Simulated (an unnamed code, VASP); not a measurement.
# One calculation of WS2, two programs

```
W S
1.0
     3.19313    0.00000    0.00000
    -1.59656    2.76533    0.00000
     0.00000    0.00000   28.12324
W S
3 6
Direct
  0.66667 0.33333 0.65973
  0.33333 0.66667 0.88404
  0.33333 0.66667 0.43541
  0.66667 0.33333 0.93915
  0.66667 0.33333 0.49055
  0.33333 0.66667 0.71486
  0.66667 0.33333 0.82890
  0.66667 0.33333 0.38031
  0.33333 0.66667 0.60459
```

Alike in both runs: task single point; functional PBEsol; k mesh 12 × 12 × 1; occupations gaussian, width 0.02 eV; no spin polarisation.

|  | VASP | unnamed code |
| --- | --- | --- |
| version | VASP 6.6.1 | unnamed code |
| potentials or method | VASP PAW PBE potentials, release 64 (W_sv, S) | scalar-relativistic, plane waves, PAW |
| plane-wave cutoff (eV) | 520 | 420 |
| valence electrons in the cell | 78 | 78 |

```tsv
	VASP	unnamed code	unnamed code less VASP
gap on the k mesh at the Fermi level (eV)	1.16	1.15	-0.016
least direct gap on the mesh (eV)	1.68	1.68	-0.002
rms of the force components (eV/Å)	0.010	0.000	-0.0098
```

VASP's potentials were made for PBE, not for PBEsol. Atom by atom the forces differ by 0.010 eV/Å (rms over components). The functional is the same, so the differences come from potentials, cutoffs and numerics. The unnamed code's warnings: structure snapped to symmetry.

Neither program's run includes spin-orbit coupling.

Cost of the runs:

- unnamed code: 17 s of wall time on 2 threads of an Arm Neoverse V2, started by `dft run input.yaml --threads 2 --pin off --max-ram 5120MiB --backend cpu --events-out ev --progress --plain --runs-dir out`.

Each time is that of a single run on a shared host, so it is rough. A run may also have computed things that aren't shown. The unnamed code was a development build.
